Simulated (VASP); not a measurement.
Here is a VASP 6.6.1 calculation.

The input INCAR:

```
SYSTEM = Be4H7
PREC = Accurate
ENCUT = 600
EDIFF = 1E-7
ISMEAR = 0
SIGMA = 0.1
LREAL = .False.
LASPH = .True.
NELM = 120
ALGO = Normal
ISIF = 3
LWAVE = .False.
LCHARG = .False.
GGA = PE
IBRION = 2
NSW = 100
EDIFFG = -0.01
GGA_COMPAT = .False.
NELMIN = 4
```

File KPOINTS:

```
Automatic mesh
0
Gamma
  10 10 8
  0 0 0
```

File POSCAR:

```
Be4H7
1.0
    2.1547053588     -7.4045247502      0.0000000000
    2.1547053588      7.4045247502      0.0000000000
    0.0000000000      0.0000000000      4.6715496464
Be H
4 7
Direct
    0.0903970600      0.9096029400      0.5000000000
    0.9096029400      0.0903970600      0.5000000000
    0.1914662934      0.8085337066      0.0000000000
    0.8085337066      0.1914662934      0.0000000000
    0.0000000000      0.0000000000      0.5000000000
    0.1330756185      0.8669243815      0.7614167482
    0.1330756185      0.8669243815      0.2385832518
    0.8669243815      0.1330756185      0.7614167482
    0.8669243815      0.1330756185      0.2385832518
    0.0000000000      0.5000000000      0.0000000000
    0.5000000000      0.0000000000      0.0000000000
```

Potentials or basis: VASP PAW PBE potentials, release 64 (Be, H).

Run with:

```bash
$ cat potpaw_PBE.64/Be/POTCAR potpaw_PBE.64/H/POTCAR > POTCAR
$ mpirun -np 1 vasp_std > vasp.out
```

Task: Predict the space group after relaxing (to 0.1 Å).

Result: Cmmm (No. 65).

Task: Predict the relaxed cell.

Result: a = 7.723 Å, b = 7.723 Å, c = 4.666 Å, α = 90.00°, β = 90.00°, γ = 147.43°.

Final structure:
```xyz
11
Lattice="2.1658 -7.4131 0.0000 2.1658 7.4131 0.0000 0.0000 0.0000 4.6655" Properties=species:S:1:pos:R:3 pbc="T T T"
Be    2.1658    6.0745    2.3328
Be    2.1658   -6.0745    2.3328
Be    2.1658    4.5719    0.0000
Be    2.1658   -4.5719    0.0000
H     0.0000    0.0000    2.3328
H     2.1658    5.4417    3.5534
H     2.1658    5.4417    1.1121
H     2.1658   -5.4417    3.5534
H     2.1658   -5.4417    1.1121
H     1.0829    3.7065    0.0000
H     1.0829   -3.7065    0.0000
```

Caveat: an odd number of electrons without spin polarisation forces a metal; a magnetic or distorted state may lie lower.

Cost: the PBE cell relaxation behind this (11 atoms in its input) took 40 min on one MPI rank of virtual AMD Turin. The host was shared with other jobs.
